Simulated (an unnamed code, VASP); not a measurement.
Pt2F: VASP beside the unnamed code

```xyz
3
Lattice="4.4192 0.0000 0.0000 -2.2096 3.8272 0.0000 0.0000 0.0000 2.6501" Properties=species:S:1:pos:R:3 pbc="T T T"
Pt    0.0000    2.5514    1.3250
Pt    2.2096    1.2757    1.3250
F     0.0000    0.0000    0.0000
```

Alike in both runs: functional PBE; k mesh 6 × 6 × 6; occupations gaussian, width 0.1 eV; no spin polarisation.

The unnamed code relaxed the structure, and its values are those at the end. VASP's run is a single point on that final structure, the one shown.

|  | VASP | unnamed code |
| --- | --- | --- |
| version | VASP 6.6.1 | unnamed code |
| potentials or method | VASP PAW PBE potentials, release 64 (Pt, F) | scalar-relativistic, plane waves, PAW |
| plane-wave cutoff (eV) | 520 | 420 |
| valence electrons in the cell | 27 | 43 |

The unnamed code gave:

```
gap on the k mesh at the Fermi level (eV) : none
pressure (GPa)                            : 0.1
```

Q: Estimate VASP's values.

A: gap on the k mesh at the Fermi level (eV): none; pressure (GPa): -0.4.

A gap of «none» marks a metal or a gap that the smearing closes. With one functional, cell and mesh, what is left measures potentials, basis and numerics. VASP's potentials hold 27 valence electrons a cell and the unnamed code's 43, so a difference there can come from the potentials and not from the codes.

The k mesh is coarse, so the values compare programs but aren't converged. Spin-orbit coupling is off throughout.

Cost of the runs:

|  | VASP | unnamed code |
| --- | --- | --- |
| wall time | not given | 18 s |
| run on | 1 core | 1 thread |
| processor | Intel Xeon Platinum 8259CL (Skylake/Cascade Lake) | Arm Neoverse N1 |
| launch command | `mpirun -np 1 vasp_std > vasp.out` | `dft run input.yaml --threads 1 --pin off --max-ram 2048MiB --backend cpu --events-out ev --progress --plain --runs-dir out` |

Each run was timed once on a host shared with other jobs, which can slow it. The unnamed code's time covers its whole relaxation, of 5 steps. The unnamed code was a development build.
